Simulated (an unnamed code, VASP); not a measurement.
# Pt in VASP and in the unnamed code

INCAR

```
SYSTEM = Pt
PREC = Accurate ; ENCUT = 520
EDIFF = 1E-7 ; ISMEAR = 0
SIGMA = 0.15 ; LREAL = .FALSE.
LASPH = .TRUE. ; NELM = 100
ALGO = Fast ; ISIF = 2
LWAVE = .FALSE. ; LCHARG = .FALSE.
GGA = PS ; NBANDS = 39
KPAR = 4
```

The input KPOINTS:

```
Automatic mesh
0
G
  21 21 5
  0 0 0
```

POSCAR

```
Pt
1.0
   -1.9590303458     -1.9590303458      0.0000000000
    1.9590303458     -1.9590303458      0.0000000000
   -0.1959030346     -0.1959030346     11.7541820748
Pt
6
Direct
   -0.0916650000      0.0000000000      0.9166500000
    0.4916683333      0.5000000000      0.0833166667
   -0.0249983333      0.0000000000      0.2499833333
    0.4583350000      0.5000000000      0.4166500000
   -0.0583316667      0.0000000000      0.5833166667
    0.4250016667      0.5000000000      0.7499833333
```

Input for the unnamed code:

```yaml
crystal:
  lattice:
    - [-1.9590303458, -1.9590303458, 0.0]
    - [1.9590303458, -1.9590303458, 0.0]
    - [-0.1959030346, -0.1959030346, 11.7541820748]
  atoms:
    - { symbol: Pt, position: [-0.091665, 0.0, 0.91665] }
    - { symbol: Pt, position: [0.4916683333, 0.5, 0.0833166667] }
    - { symbol: Pt, position: [-0.0249983333, 0.0, 0.2499833333] }
    - { symbol: Pt, position: [0.458335, 0.5, 0.41665] }
    - { symbol: Pt, position: [-0.0583316667, 0.0, 0.5833166667] }
    - { symbol: Pt, position: [0.4250016667, 0.5, 0.7499833333] }
basis:
  ecutwfc: 420
kpoints:
  mp_grid: { grid: [21, 21, 5] }
hamiltonian:
  xc: pbesol
scf:
  occupations: { method: gaussian, width: 0.15 }
output:
  forces: true
  stress: true
  eigenvalues: true
```

Alike in both runs: task single point; functional PBEsol; k mesh 21 × 21 × 5; occupations gaussian, width 0.15 eV; no spin polarisation.

|  | VASP | unnamed code |
| --- | --- | --- |
| version | VASP 6.6.1 | unnamed code |
| potentials or method | VASP PAW PBE potentials, release 64 (Pt) | scalar-relativistic, plane waves, PAW |
| plane-wave cutoff (eV) | 520 | 420 |
| valence electrons in the cell | 60 | 108 |

```tsv
	VASP	unnamed code	unnamed code less VASP
gap on the k mesh at the Fermi level (eV)	none	none	-
pressure (GPa)	0.4	0.9	+0.43
traceless stress, the component that is largest in VASP (GPa)	1.25	1.24	-0.014
rms of the force components (eV/Å)	0.254	0.255	+0.0013
```

VASP's potentials were made for PBE, not for PBEsol. Atom by atom the forces differ by 0.001 eV/Å (rms over components). A gap of «none» marks a metal or a gap that the smearing closes. VASP's potentials hold 60 valence electrons a cell and the unnamed code's 108, so a difference there can come from the potentials and not from the codes.

Spin-orbit coupling is off throughout.

Cost of the runs:

- unnamed code: 62 s of wall time on 2 threads of an Arm Neoverse V2, started by `dft run input.yaml --threads 2 --pin off --max-ram 5120MiB --backend cpu --events-out ev --progress --plain --runs-dir out`.

Each time is that of a single run on a shared host, so it is rough. A time includes anything else that the run computed. The unnamed code was a development build.
